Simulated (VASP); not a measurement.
A run of VASP 6.6.1 is set up as follows.

The input POSCAR:

```
Hf7SnO15
1.0
   -3.6047748000      3.6047748000      5.2647067900
    3.6047748000     -3.6047748000      5.2647067900
    3.6047748000      3.6047748000     -5.2647067900
Hf Sn O
7 1 15
Direct
    0.0018669400      0.0097171800      0.5064696000
   -0.0102271100      0.4877614200     -0.0034245700
    0.4892323100     -0.0224648600     -0.0130743900
   -0.0077757500      0.0010903400     -0.0027221400
    0.0140596200      0.5086239900      0.5062055100
    0.5024199500      0.0011034600      0.5074738900
    0.5010196600      0.5086275000     -0.0068295600
    0.5011721300      0.5111603900      0.5085833500
    0.1030496600      0.3572919900      0.7528917500
    0.1040430200      0.8545665400      0.2491466100
    0.6011228400      0.8527818400      0.7503021800
    0.4263633100      0.1638892000      0.7982249100
    0.4311462700      0.6291693900      0.2651945100
    0.8642880700      0.1638970600      0.2361580800
    0.8626062500      0.6291413000      0.6966710700
    0.1555235400      0.3964327800      0.2597468800
    0.1359864000      0.8976286600      0.7398801700
    0.6352856700      0.3964488600      0.7395292100
    0.6563737500      0.8976174900      0.2602329100
    0.3600869800      0.1010764800      0.2396204400
    0.3570777700      0.6235232600      0.7650403600
    0.8497863500      0.1174711800      0.7662819100
    0.8418895200      0.5748767700      0.2316059000
```

Contents of INCAR.step1:

```
ALGO = Normal
EDIFF = 1E-5
ENCUT = 580
GGA = PE
GGA_COMPAT = F
ISMEAR = -1
LASPH = T
LCHARG = F
LREAL = F
LWAVE = T
NBANDS = 104
NELECT = 172.0
NELM = 120
PREC = Accurate
SIGMA = 0.01
```

Contents of INCAR.step2:

```
ALGO = Normal
EDIFF = 1E-6
ENCUT = 580
GGA_COMPAT = F
ISIF = 2
ISMEAR = -1
ISTART = 1
LASPH = T
LCHARG = F
LMIXTAU = T
LREAL = F
LWAVE = F
METAGGA = R2SCAN
NBANDS = 104
NELECT = 172.0
NELM = 120
PREC = Accurate
SIGMA = 0.01
```

File KPOINTS:

```
Automatic mesh
0
Gamma
  1 1 1
  0.25 0.25 0.25
```

Potentials or basis: VASP PAW PBE potentials, release 64 (Hf_pv, Sn_d, O).

Command:

```bash
$ cat potpaw_PBE.64/Hf_pv/POTCAR potpaw_PBE.64/Sn_d/POTCAR potpaw_PBE.64/O/POTCAR > POTCAR
$ cp INCAR.step1 INCAR
$ mpirun -np 1 vasp_std > vasp.out
$ cp INCAR.step2 INCAR
$ mpirun -np 1 vasp_std > vasp.out
```

(1) What does it give for the largest force?

## Answers

(1) 0.394 eV/Å.

Caveat: the k points lie up to 1.06 Å⁻¹ apart, too coarse for converged energies, forces and pressures; the cell carries a net charge on a neutralising background, which shifts energy and pressure; the PAW data sets were made with another functional, which shifts forces and pressure a little.

Run time: the r2SCAN single point behind this (23 atoms in its input) needed 5.8 min (wall time) on one MPI rank of Intel Xeon 8481C. The host was shared with other jobs, which can slow a run.
